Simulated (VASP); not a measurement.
TePtSe3, 5 atoms in the cell. The structure is trigonal, space group R32 (No. 155). Conventional cell: a = 7.224 Å, b = 7.224 Å, c = 8.615 Å, α = 90.00°, β = 90.00°, γ = 120.00°. Within 4.0 Å of Te (site symmetry 32) lie 9 Se at 3.05 to 3.59 Å. Within 3.4 Å of Pt (site symmetry 32) lie 6 Se at 2.59 Å. Se (site symmetry 2) has 2 Pt at 2.59 Å and 1 Te at 3.05 Å and 2 Se at 3.08 Å within 3.4 Å. The cell was generated, and may not be a known phase.

* Program: VASP 6.6.1
* Task: single point
* Functional: PBE
* Potentials or basis: VASP PAW PBE potentials, release 64 (Te, Pt, Se)
* Cutoff: 520 eV
* k mesh: 3 × 3 × 3
* Occupations: gaussian, width 0.1 eV
* Spin: no spin polarisation
* Dipole correction: no
* Further INCAR settings: ALGO = Normal; EDIFF = 1e-06; NBANDS = 25

Potentials or basis: VASP PAW PBE potentials, release 64 (Te, Pt, Se).

Launch:

```sh
$ cat potpaw_PBE.64/Te/POTCAR potpaw_PBE.64/Pt/POTCAR potpaw_PBE.64/Se/POTCAR > POTCAR
$ mpirun -np 1 vasp_std > vasp.out
```

Hardware: 1 thread of AMD EPYC 9R45 96-Core Processor (Zen 5), with other jobs on the host.

**Question.** How long does it take, and how much memory?

**Answer.** Wall time 14 s on 1 thread of AMD EPYC 9R45 96-Core Processor (Zen 5), on a shared host, peak memory 0.21 GiB. Counts: scf iterations 14, k points 6.
